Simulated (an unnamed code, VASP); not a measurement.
# MnH4 in VASP and in the unnamed code

```
Mn H
1.0
     2.64123    0.00000    0.00000
     0.00000    2.64123    0.00000
     0.00000    0.00000    5.33277
Mn H
1 4
Direct
  0.50000 0.50000 0.00000
  0.50000 0.00000 0.80068
  0.00000 0.50000 0.19932
  0.50000 0.00000 0.19932
  0.00000 0.50000 0.80068
```

Alike in both runs: functional PBE; k mesh 12 × 12 × 6; occupations gaussian, width 0.1 eV; collinear spin.

The unnamed code relaxed the structure, and its values are those at the end. VASP's run is a single point on that final structure, the one shown.

```csv
,VASP,unnamed code
version,VASP 6.6.1,unnamed code
potentials or method,"VASP PAW PBE potentials, release 64 (Mn_pv, H), cutoff 520 eV","scalar-relativistic, plane waves, PAW"
valence electrons in the cell,17,19
```

|  | VASP | unnamed code | unnamed code less VASP |
| --- | --- | --- | --- |
| gap on the k mesh at the Fermi level (eV) | none | none | - |
| pressure (GPa) | -0.1 | 0.0 | +0.10 |
| net moment per atom (μB) | 0.36 | 0.36 | -0.002 |
| size of the moment on the site where the two differ most (μB) | 1.92 | 1.51 | -0.403 |

Site moments also hang on the region over which each program counts them. A gap of «none» marks a metal or a gap that the smearing closes. VASP's potentials hold 17 valence electrons a cell and the unnamed code's 19, so a difference there can come from the potentials and not from the codes.

How long it took:

|  | VASP | unnamed code |
| --- | --- | --- |
| wall time | not given | 53 s |
| run on | 1 core | 1 thread |
| processor | AMD EPYC 7R13 (Zen 3) | Intel Xeon Platinum 8488C (Sapphire Rapids) |
| launch command | `mpirun -np 1 vasp_std > vasp.out` | `dft run input.yaml --threads 1 --pin off --max-ram 2560MiB --backend cpu --events-out ev --progress --plain --runs-dir out` |

Each time is that of a single run on a shared host, so it is rough. The unnamed code's time covers its whole relaxation, of 8 steps. The unnamed code was a development build.
